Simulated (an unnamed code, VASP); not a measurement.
# LiNbO3 in VASP and in the unnamed code

The input INCAR:

```
  PREC = Accurate
  ENCUT = 520
  EDIFF = 1E-6
  ISMEAR = 0
  SIGMA = 0.05
  LREAL = F
  LASPH = T
  NELM = 60
  ALGO = Normal
  ISIF = 2
  LWAVE = F
  LCHARG = T
  GGA = PE
  LELF = T
  LVHAR = T
  NBANDS = 45
```

Contents of KPOINTS:

```
Automatic mesh
0
Gamma
  6 6 6
```

Contents of POSCAR:

```
LiNbO3
1.0
    2.6115578418      1.5077836230      4.5982666595
   -2.6115578418      1.5077836230      4.5982666595
    0.0000000000     -3.0155672459      4.5982666595
Li Nb O
2 2 6
Direct
    0.2499232986      0.2500383507      0.2500383507
    0.7499232986      0.7500383507      0.7500383507
   -0.0002794348      0.0006286755     -0.0003492406
    0.4997205652      0.4996507594      0.5006286755
    0.1321007106      0.3648063343      0.7508971162
    0.7482057677      0.1334685733      0.3727173369
    0.3713494742      0.7508971162      0.1255575707
    0.8713494742      0.6255575707      0.2508971162
    0.2482057677      0.8727173369      0.6334685733
    0.6321007106      0.2508971162      0.8648063343
```

Input for the unnamed code:

```yaml
crystal:
  lattice:
    - [2.6115578418, 1.507783623, 4.5982666595]
    - [-2.6115578418, 1.507783623, 4.5982666595]
    - [0.0, -3.0155672459, 4.5982666595]
  atoms:
    - { symbol: Li, position: [0.2499232986, 0.2500383507, 0.2500383507] }
    - { symbol: Li, position: [0.7499232986, 0.7500383507, 0.7500383507] }
    - { symbol: Nb, position: [-0.0002794348, 0.0006286755, -0.0003492406] }
    - { symbol: Nb, position: [0.4997205652, 0.4996507594, 0.5006286755] }
    - { symbol: O, position: [0.1321007106, 0.3648063343, 0.7508971162] }
    - { symbol: O, position: [0.7482057677, 0.1334685733, 0.3727173369] }
    - { symbol: O, position: [0.3713494742, 0.7508971162, 0.1255575707] }
    - { symbol: O, position: [0.8713494742, 0.6255575707, 0.2508971162] }
    - { symbol: O, position: [0.2482057677, 0.8727173369, 0.6334685733] }
    - { symbol: O, position: [0.6321007106, 0.2508971162, 0.8648063343] }
basis:
  ecutwfc: 420
kpoints:
  mp_grid: { grid: [6, 6, 6] }
hamiltonian:
  xc: pbe
scf:
  occupations: { method: gaussian, width: 0.05 }
output:
  forces: true
  stress: true
  eigenvalues: true
```

Change from the starting cell: mode 26 (493.0 1/cm) frozen in, largest displacement +0.025 Å.

Alike in both runs: task single point; functional PBE; k mesh 6 × 6 × 6; occupations gaussian, width 0.05 eV; no spin polarisation.

```csv
,VASP,unnamed code
version,VASP 6.6.1,unnamed code
potentials or method,"VASP PAW PBE potentials, release 64 (Li_sv, Nb_sv, O), cutoff 520 eV","scalar-relativistic, plane waves, PAW"
valence electrons in the cell,68,68
```

The unnamed code gave:

* gap on the k mesh at the Fermi level (eV): 2.51
* least direct gap on the mesh (eV): 2.63
* rms of the force components (eV/Å): 0.157

Question: Which values does VASP return?

Answer: gap on the k mesh at the Fermi level (eV): 2.49; least direct gap on the mesh (eV): 2.62; rms of the force components (eV/Å): 0.157.

Atom by atom the forces differ by 0.008 eV/Å (rms over components).

Noted on VASP's run: the cutoff is short for stress, so the pressure is rough.

How long it took:

- unnamed code: 15 s of wall time on 2 threads of an AMD EPYC 7R43 (Zen 3), started by `dft run input.yaml --threads 2 --pin off --max-ram 5120MiB --backend cpu --events-out ev --progress --plain --runs-dir out`.

Each run was timed once on a shared host, so it is rough. A time includes anything else that the run computed. The unnamed code was a development build.
